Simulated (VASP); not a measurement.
A run of VASP 6.6.1 is set up as follows.

The input INCAR:

```
PREC = Accurate
ENCUT = 520
EDIFF = 1E-6
ISMEAR = -1
SIGMA = 0.05
LREAL = Auto
LASPH = T
NELM = 200
ALGO = Normal
ISIF = 2
LWAVE = F
LCHARG = T
ISPIN = 2
MAGMOM = 0 0 0 0.143 0 0 0 0.143 0 0 0 0 0 0 0 0 0 0.143 0 0.143 0 0 0 0 0 0 0 0 0 0 0 0 0 0 0.143 0.143 0 0 0 0 0.143
LORBIT = 11
LMAXMIX = 6
GGA = PS
LELF = T
LVHAR = T
NELECT = 337.0
ISYM = -1
NBANDS = 200
GGA_COMPAT = F
```

KPOINTS

```
explicit points
1
Reciprocal
  0.25000000   0.25000000   0.25000000 1
```

Contents of POSCAR:

```
La8AlGa8O24
1.0
    7.7293080000      0.0000000000      0.0000000000
    0.0000000000      7.7293080000      0.0000000000
    0.0000000000      0.0000000000      7.7293080000
La Ga O Al
8 8 24 1
Direct
    0.0034620000      0.0049190000      0.9909330000
    0.9955650000      0.9944020000      0.4992720000
    0.9959150000      0.4985510000      0.0026510000
    0.9336940000      0.4829250000      0.5048160000
    0.4968350000      0.9950660000      0.0074970000
    0.5030630000      0.0040200000      0.5001730000
    0.5030740000      0.5008620000      0.9968970000
    0.5697350000      0.5138500000      0.4957290000
    0.2492240000      0.2453900000      0.2447410000
    0.2538050000      0.2460120000      0.7529990000
    0.2455380000      0.7544690000      0.2451640000
    0.2503020000      0.7542170000      0.7543820000
    0.7481510000      0.2409580000      0.2412090000
    0.7493530000      0.2407000000      0.7589650000
    0.7500320000      0.7579110000      0.2409260000
    0.7515480000      0.7575780000      0.7584580000
    0.2106940000      0.2596040000      0.9985870000
    0.3001690000      0.2715080000      0.4978390000
    0.2898770000      0.7408160000      0.0002810000
    0.1976590000      0.7299770000      0.5006020000
    0.7965310000      0.2445830000      0.0005840000
    0.7227120000      0.2421280000      0.5005640000
    0.7020150000      0.7537540000      0.9992750000
    0.7788700000      0.7550730000      0.4990780000
    0.9988100000      0.2159050000      0.2877880000
    0.0042120000      0.2762940000      0.7158900000
    0.9974270000      0.7865510000      0.2076120000
    0.0006620000      0.7209290000      0.7935710000
    0.4991330000      0.2798290000      0.2068250000
    0.5018950000      0.2146430000      0.7906430000
    0.4946320000      0.7205400000      0.2848700000
    0.5009720000      0.7817820000      0.7106660000
    0.2839410000      0.0002540000      0.2589320000
    0.2173180000      0.9995930000      0.7394280000
    0.2033000000      0.4982800000      0.2686060000
    0.2933420000      0.5019410000      0.7292120000
    0.7065610000      0.9993250000      0.2522160000
    0.7911890000      0.9992050000      0.7478240000
    0.7721720000      0.5004050000      0.2387030000
    0.7295800000      0.4983210000      0.7621910000
    0.2518880000      0.5018740000      0.4979110000
```

Potentials or basis: VASP PAW PBE potentials, release 64 (La, Ga_d, O, Al).

Launch:

```console
$ cat potpaw_PBE.64/La/POTCAR potpaw_PBE.64/Ga_d/POTCAR potpaw_PBE.64/O/POTCAR potpaw_PBE.64/Al/POTCAR > POTCAR
$ mpirun -np 1 vasp_std > vasp.out
```

Problem. What does it give for the site moments?

Solution. La +0.00, +0.01, +0.27, +0.29 (each value once); Ga +0.00; O +0.00, +0.01, -0.00 (each value once); Al +0.09 μB.

Problem. What does it give for the net moment?

Solution. 1.00 μB per cell.

Problem. What does it give for the largest force?

Solution. 0.036 eV/Å.

Forces on the atoms (eV/Å):
```
La  -0.005  0.001  0.000
La  -0.003 -0.003  0.002
La   0.001 -0.003  0.002
La   0.004 -0.001 -0.001
La   0.005 -0.001  0.000
La   0.002 -0.001 -0.002
La   0.000  0.007 -0.002
La  -0.005  0.003  0.000
Ga   0.000 -0.015 -0.011
Ga   0.000 -0.013  0.009
Ga  -0.003  0.016 -0.011
Ga  -0.001  0.020  0.013
Ga   0.004 -0.013 -0.014
Ga  -0.003 -0.012  0.012
Ga   0.007  0.015 -0.014
Ga  -0.002  0.015  0.013
O   -0.009  0.006 -0.005
O    0.022 -0.021  0.005
O    0.009 -0.011  0.004
O   -0.023  0.025 -0.003
O    0.020  0.002  0.004
O   -0.009  0.003  0.000
O   -0.017 -0.003 -0.003
O    0.009 -0.010  0.002
O    0.004 -0.001  0.018
O   -0.001  0.018 -0.017
O    0.007  0.004 -0.010
O    0.003 -0.019  0.007
O   -0.004  0.019 -0.008
O   -0.007 -0.005  0.006
O    0.002 -0.021  0.015
O   -0.005  0.005 -0.018
O    0.010  0.005  0.005
O   -0.010 -0.003 -0.001
O   -0.025 -0.004 -0.025
O    0.022  0.002  0.029
O   -0.014 -0.001  0.000
O    0.011  0.004 -0.001
O    0.009 -0.001  0.002
O   -0.005 -0.004 -0.003
Al   0.001 -0.006  0.000
```

Caveat: the cell carries a net charge on a neutralising background, which shifts energy and pressure; the PAW data sets were made with another functional, which shifts forces and pressure a little.

The PBEsol single point behind this (41 atoms in its input) needed 16 min (wall time) on one MPI rank of Intel Xeon Platinum 8259CL (Skylake/Cascade Lake). The host was shared with other jobs.
